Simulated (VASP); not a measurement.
# ScTc3 (Fm-3m) in VASP: a series of runs

ScTc3 is run at these levels: LDA; tasks: single point.

Everything below comes from runs of VASP 6.6.1. Logs are shortened: lines on timing, memory, paths and dates and some standing lists are left out, and cuts for length are marked.

## Step 1: The cell of the first run

The structure is cubic, space group Fm-3m (No. 225). Conventional cell: a = 6.248 Å, b = 6.248 Å, c = 6.248 Å, α = 90.00°, β = 90.00°, γ = 90.00°. Within 3.6 Å of Sc (site symmetry m-3m) lie 14 Tc at 2.71 to 3.12 Å. Within 3.6 Å of Tc (site symmetry -43m) lie 4 Sc at 2.71 Å and 10 Tc at 2.71 to 3.12 Å. Within 3.6 Å of Tc (site symmetry m-3m) lie 8 Tc at 2.71 Å and 6 Sc at 3.12 Å.

## Step 2: Single point, LDA

INCAR

```
SYSTEM = ScTc3
ALGO = Normal ; EDIFF = 1E-6
ENCUT = 500 ; GGA_COMPAT = .FALSE.
ISIF = 2 ; ISMEAR = -1
LASPH = .TRUE. ; LCHARG = .TRUE.
LELF = .TRUE. ; LREAL = .FALSE.
LVHAR = .TRUE. ; LWAVE = .FALSE.
NBANDS = 33 ; NELM = 120
PREC = Accurate ; SIGMA = 0.15
```

KPOINTS

```
k-points
0
G
  6 6 6
  0 0 0
```

POSCAR

```
ScTc3
1.0
    0.0000000000      3.1239850000      3.1239850000
    3.1239850000      0.0000000000      3.1239850000
    3.1239850000      3.1239850000      0.0000000000
Sc Tc
1 3
Direct
    0.0000000000      0.0000000000      0.0000000000
    0.2500000000      0.2500000000      0.2500000000
    0.7500000000      0.7500000000      0.7500000000
    0.5000000000      0.5000000000      0.5000000000
```

Potentials or basis: VASP PAW LDA potentials, release 64 (Sc_sv, Tc_pv).

The run is started by

```sh
> cat potpaw_LDA.64/Sc_sv/POTCAR potpaw_LDA.64/Tc_pv/POTCAR > POTCAR
> mpirun -np 1 vasp_std > vasp.out
```

OUTCAR:

```text
SYSTEM = ScTc3
   EDIFF = 1E-6
   ENCUT = 500
   ISIF = 2
   ISMEAR = -1
   LASPH = .TRUE.
   LREAL = .FALSE.
   NELM = 120
   PREC = Accurate

 ion  position               nearest neighbor table
   1  0.000  0.000  0.000-   2 2.71   3 2.71   3 2.71   3 2.71   3 2.71   2 2.71   2 2.71   2 2.71
                             4 3.12   4 3.12   4 3.12   4 3.12   4 3.12   4 3.12
   2  0.250  0.250  0.250-   1 2.71   4 2.71   1 2.71   1 2.71   1 2.71   4 2.71   4 2.71   4 2.71
                             3 3.12   3 3.12   3 3.12   3 3.12   3 3.12   3 3.12
   3  0.750  0.750  0.750-   1 2.71   4 2.71   4 2.71   4 2.71   4 2.71   1 2.71   1 2.71   1 2.71
                             2 3.12   2 3.12   2 3.12   2 3.12   2 3.12   2 3.12
   4  0.500  0.500  0.500-   2 2.71   3 2.71   2 2.71   2 2.71   2 2.71   3 2.71   3 2.71   3 2.71
                             1 3.12   1 3.12   1 3.12   1 3.12   1 3.12   1 3.12

  LATTYP: Found a face centered cubic cell.
 ALAT       =     6.2479700000

  Lattice vectors:

 A1 = (   0.0000000000,   3.1239850000,   3.1239850000)
 A2 = (   3.1239850000,   0.0000000000,   3.1239850000)
 A3 = (   3.1239850000,   3.1239850000,   0.0000000000)

Analysis of symmetry for initial positions (statically):
=====================================================================
 Subroutine PRICEL returns:
 Original cell was already a primitive cell.

 Routine SETGRP: Setting up the symmetry group for a
 face centered cubic supercell.

 Subroutine GETGRP returns: Found 48 space group operations
 (whereof 48 operations were pure point group operations)
 out of a pool of 48 trial point group operations.

The static configuration has the point symmetry O_h .

Analysis of symmetry for dynamics (positions and initial velocities):
=====================================================================
 Subroutine PRICEL returns:
 Original cell was already a primitive cell.

 Routine SETGRP: Setting up the symmetry group for a
 face centered cubic supercell.

 Subroutine GETGRP returns: Found 48 space group operations
 (whereof 48 operations were pure point group operations)
 out of a pool of 48 trial point group operations.

The dynamic configuration has the point symmetry O_h .

 Subroutine INISYM returns: Found 48 space group operations
 (whereof 48 operations are pure point group operations),
 and found     1 'primitive' translations

----------------------------------------------------------------------------------------

                                     Primitive cell

  volume of cell :      60.9757

  direct lattice vectors                    reciprocal lattice vectors
     0.000000000  3.123985000  3.123985000    -0.160051985  0.160051985  0.160051985
     3.123985000  0.000000000  3.123985000     0.160051985 -0.160051985  0.160051985
     3.123985000  3.123985000  0.000000000     0.160051985  0.160051985 -0.160051985

  length of vectors
     4.417981956  4.417981956  4.417981956     0.277218170  0.277218170  0.277218170

  position of ions in fractional coordinates (direct lattice)
     0.000000000  0.000000000  0.000000000
     0.250000000  0.250000000  0.250000000
     0.750000000  0.750000000  0.750000000
     0.500000000  0.500000000  0.500000000

  ion indices of the primitive-cell ions
   primitive index   ion index
                 1           1
                 2           2
                 3           3
                 4           4

----------------------------------------------------------------------------------------

 KPOINTS: k-points

Automatic generation of k-mesh.
 Grid dimensions read from file:
 generate k-points for:    6    6    6

 Generating k-lattice:

  Cartesian coordinates                     Fractional coordinates (reciprocal lattice)
    -0.026675331  0.026675331  0.026675331     0.166666667  0.000000000  0.000000000
     0.026675331 -0.026675331  0.026675331     0.000000000  0.166666667  0.000000000
     0.026675331  0.026675331 -0.026675331     0.000000000  0.000000000  0.166666667

  Length of vectors
     0.046203028  0.046203028  0.046203028

  Shift w.r.t. Gamma in fractional coordinates (k-lattice)
     0.000000000  0.000000000  0.000000000

 Subroutine IBZKPT returns following result:
 ===========================================

 Found     16 irreducible k-points:

 Following reciprocal coordinates:
            Coordinates               Weight
  0.000000  0.000000  0.000000      1.000000
  0.166667  0.000000  0.000000      8.000000
  0.333333  0.000000  0.000000      8.000000
  0.500000  0.000000  0.000000      4.000000
  0.166667  0.166667  0.000000      6.000000
  0.333333  0.166667  0.000000     24.000000
[... 8 lines left out ...]
 -0.333333  0.333333  0.166667     24.000000
 -0.333333  0.500000  0.166667     12.000000
   k-points           NKPTS =     16   k-points in BZ     NKDIM =     16   number of bands    NBANDS=     33
   number of dos      NEDOS =    301   number of ions     NIONS =      4
   total plane-waves  NPLWV =  32768
   dimension x,y,z NGX =    32 NGY =   32 NGZ =   32
   dimension x,y,z NGXF=    64 NGYF=   64 NGZF=   64
   ions per type =               1   3
   NGX,Y,Z   is equivalent  to a cutoff of  12.04, 12.04, 12.04 a.u.
   NGXF,Y,Z  is equivalent  to a cutoff of  24.08, 24.08, 24.08 a.u.
 SYSTEM =  ScTc3
   PREC   = accura    normal or accurate (medium, high low for compatibility)
   ISTART =      0    job   : 0-new  1-cont  2-samecut
   ICHARG =      2    charge: 1-file 2-atom 10-const
   ISPIN  =      1    spin polarized calculation?
   LNONCOLLINEAR =      F non collinear calculations
   LSORBIT =      F    spin-orbit coupling
   LASPH  =      T    aspherical Exc in radial PAW
   ENCUT  =  500.0 eV  36.75 Ry    6.06 a.u.   8.05  8.05  8.05*2*pi/ulx,y,z
   NELM   =    120;   NELMIN=  2; NELMDL= -5     # of ELM steps
   EDIFF  = 0.1E-05   stopping-criterion for ELM
   LREAL  =      F    real-space projection
   EDIFFG = 0.1E-04   stopping-criterion for IOM
   NSW    =      0    number of steps for IOM
   IBRION =     -1    ionic relax: 0-MD 1-quasi-New 2-CG
   NFREE  =      0    steps in history (QN), initial steepest desc. (CG)
   ISIF   =      2    stress and relaxation
   ISYM   =      2    0-nonsym 1-usesym 2-fastsym
   POTIM  = 0.5000    time-step for ionic-motion
   TEBEG  =    0.0;   TEEND  =   0.0 temperature during run
   PSTRESS=    0.0 pullay stress
   NELECT =      50.0000    total number of electrons
   NUPDOWN=      -1.0000    fix difference up-down
   EMIN   =  10.00;   EMAX   =-10.00  energy-range for DOS
   EFERMI =   0.00;   METHOD = LEGACY
   ISMEAR =    -1;   SIGMA  =   0.15  broadening in eV -4-tet -1-fermi 0-gaus
   EFERMI_NEDOS =   21; number of points for ismear=-14 and -15
   IALGO  =     38    algorithm
   IMIX   =      4    mixing-type and parameters
     AMIX     =   0.40;   BMIX     =  1.00
     AMIX_MAG =   1.60;   BMIX_MAG =  1.00
  volume/ion in A,a.u.               =      15.24       102.87
  Fermi-wavevector in a.u.,A,eV,Ry     =   1.532307  2.895641 31.946016  2.347966
  Thomas-Fermi vector in A             =   2.639531
   LORBIT       =      0    0 simple, 1 ext, 2 COOP (PROOUT), +10 PAW based schemes
   GGA     = CA    functional components
   LHFCALC =     F    Hartree Fock is set to
   AEXX    =    0.0000 exact exchange contribution
   IVDW    =     0    specifies the selected vdW correction
   LEPSILON=     F    determine dielectric tensor
   LRPA    =     F    only Hartree local field effects (RPA)
 non-spin polarized calculation
  energy-cutoff  :      500.00
  volume of cell :       60.98
 maximum number of plane-waves:      1572
   NGX = 17   NGY = 17   NGZ = 17

 number of electron      50.0000015 magnetization

 Free energy of the ion-electron system (eV)
  ---------------------------------------------------
  ext. energy  EPLUGINS =         0.00000000
  ---------------------------------------------------
  free energy    TOTEN  =       -42.40476250 eV

  energy without entropy =      -42.20301252  energy(sigma->0) =      -42.30388751

 E-fermi :  10.5566     XC(G=0): -13.3265

 val. band max:       10.2693329430   @ k =  -0.1667   0.1667   0.0000
 cond. band min:      10.6265348239   @ k =   0.5000   0.3333   0.0000
 fundamental gap:      0.3572018809
 Fermi energy:        10.5566399615

 k-point     1 :       0.0000    0.0000    0.0000
  band No.  band energies     occupation
      1     -37.2005      2.00000
      2     -28.7749      2.00000
      3     -28.7749      2.00000
      4     -28.7749      2.00000
      5     -28.1416      2.00000
      6     -28.1416      2.00000
[... 25 lines left out ...]
     32      14.6568      0.00000
     33      14.8884      0.00000

 k-point     2 :       0.1667    0.0000    0.0000
  band No.  band energies     occupation
      1     -37.2019      2.00000
      2     -28.7874      2.00000
      3     -28.7874      2.00000
      4     -28.7815      2.00000
      5     -28.1244      2.00000
      6     -28.1244      2.00000
[... 25 lines left out ...]
     32      14.3836      0.00000
     33      14.7252      0.00000

 k-point     3 :       0.3333    0.0000    0.0000
  band No.  band energies     occupation
      1     -37.2047      2.00000
      2     -28.8105      2.00000
      3     -28.8105      2.00000
      4     -28.7806      2.00000
      5     -28.0900      2.00000
      6     -28.0900      2.00000
[... 25 lines left out ...]
     32      13.8238      0.00000
     33      14.4826      0.00000

 k-point     4 :       0.5000    0.0000    0.0000
  band No.  band energies     occupation
      1     -37.2061      2.00000
      2     -28.8213      2.00000
      3     -28.8213      2.00000
      4     -28.7713      2.00000
      5     -28.0723      2.00000
      6     -28.0723      2.00000
[... 385 lines left out ...]
     32      13.8329      0.00000
     33      14.5413      0.00000

 k-point    15 :      -0.3333    0.3333    0.1667
  band No.  band energies     occupation
      1     -37.2072      2.00000
      2     -28.8626      2.00000
      3     -28.7982      2.00000
      4     -28.7872      2.00000
      5     -28.1523      2.00000
      6     -28.0122      2.00000
[... 25 lines left out ...]
     32      13.5693      0.00000
     33      14.6015      0.00000

 k-point    16 :      -0.3333    0.5000    0.1667
  band No.  band energies     occupation
      1     -37.2076      2.00000
      2     -28.8790      2.00000
      3     -28.8368      2.00000
      4     -28.7411      2.00000
      5     -28.1745      2.00000
      6     -27.9684      2.00000
[... 25 lines left out ...]
     32      13.3524      0.00000
     33      14.1698      0.00000

------------------------ aborting loop because EDIFF is reached ----------------------------------------

  FORCE on cell =-STRESS in cart. coord.  units (eV):
  Direction    XX          YY          ZZ          XY          YZ          ZX
  --------------------------------------------------------------------------------------
  -------------------------------------------------------------------------------------
  Total       -3.8326858     -3.8326858     -3.8326858      0.0000000      0.0000000      0.0000000
  in kB     -100.7063793   -100.7063793   -100.7063793      0.0000000      0.0000000      0.0000000
  external PRESSURE =    -100.7063793 kB  Pullay stress =       0.0000000 kB

 VOLUME and BASIS-vectors are now :
 -----------------------------------------------------------------------------
  energy-cutoff  :      500.00
  volume of cell :       60.98
      direct lattice vectors                 reciprocal lattice vectors
     0.000000000  3.123985000  3.123985000    -0.160051985  0.160051985  0.160051985
     3.123985000  0.000000000  3.123985000     0.160051985 -0.160051985  0.160051985
     3.123985000  3.123985000  0.000000000     0.160051985  0.160051985 -0.160051985

 POSITION                                       TOTAL-FORCE (eV/Angst)
 -----------------------------------------------------------------------------------
      0.00000      0.00000      0.00000        -0.000000     -0.000000     -0.000000
      1.56199      1.56199      1.56199        -0.000000     -0.000000     -0.000000
      4.68598      4.68598      4.68598         0.000000      0.000000      0.000000
      3.12398      3.12398      3.12398        -0.000000     -0.000000     -0.000000
 -----------------------------------------------------------------------------------
    total drift:                                0.000000     -0.000000      0.000000

  FREE ENERGIE OF THE ION-ELECTRON SYSTEM (eV)
  ---------------------------------------------------
  free  energy   TOTEN  =       -42.4047624956 eV

  energy  without entropy=      -42.2030125236  energy(sigma->0) =      -42.30388751
```

It took 23 s on 1 thread of Intel Xeon (Emerald Rapids), shared host; peak memory 0.16 GiB.

Results:

```
Free energy            : -42.4048 eV
Pressure               : -10.1 GPa
Band gap on the k mesh : zero (bands 25 and 26 overlap by 0.18 eV)
```

Levels at points of the mesh, in eV from the Fermi level:
| k point | band 21 | band 22 | band 23 | band 24 | band 25 | band 26 | band 27 | band 28 | band 29 | band 30 |
| --- | --- | --- | --- | --- | --- | --- | --- | --- | --- | --- |
| (0.00, 0.00, 0.00) | -2.74 | -2.74 | -0.52 | -0.52 | -0.52 | 0.75 | 0.75 | 1.49 | 1.49 | 4.10 |
| (0.50, 0.00, 0.00) | -2.55 | -2.55 | -1.94 | -1.94 | -1.87 | 0.67 | 0.67 | 1.36 | 1.36 | 2.32 |
| (0.50, 0.50, 0.00) | -2.18 | -1.04 | -1.04 | 0.25 | 0.29 | 0.29 | 0.45 | 1.39 | 1.46 | 1.70 |

Caveat: the cell stands under tension.

(Part 1 of 2 ends here.)

The gap in the log of VASP goes by the Fermi energy; the results here count the filled bands.